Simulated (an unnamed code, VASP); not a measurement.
# Mg: VASP beside the unnamed code

```
Mg
1.0
    -1.83599    1.81920    1.66104
     1.83599   -1.85279    1.69776
     1.83599    1.85279   -1.69776
Mg
1
Direct
  0.00000 0.00000 0.00000
```

Change from the starting cell: strain -0.0200 x Voigt [0, 0, 0, 1, 0, 0], atoms carried along.

Alike in both runs: task single point; functional LDA; k mesh 20 × 20 × 20; occupations gaussian, width 0.15 eV; no spin polarisation.

```csv
,VASP,unnamed code
version,VASP 6.6.1,unnamed code
potentials or method,"VASP PAW LDA potentials, release 64 (Mg)","scalar-relativistic, plane waves, PAW"
plane-wave cutoff (eV),520,420
valence electrons in the cell,2,10
```

|  | VASP | unnamed code | unnamed code less VASP |
| --- | --- | --- | --- |
| gap on the k mesh at the Fermi level (eV) | none | none | - |
| pressure (GPa) | -1.9 | -1.6 | +0.32 |
| traceless stress, the component that is largest in VASP (GPa) | 0.68 | 0.67 | -0.003 |

LDA's correlation is that of Perdew and Zunger in VASP and of Perdew and Wang (1992) in the unnamed code. A gap of «none» marks a metal or a gap that the smearing closes. VASP's potentials hold 2 valence electrons a cell and the unnamed code's 10, so a difference there can come from the potentials and not from the codes.
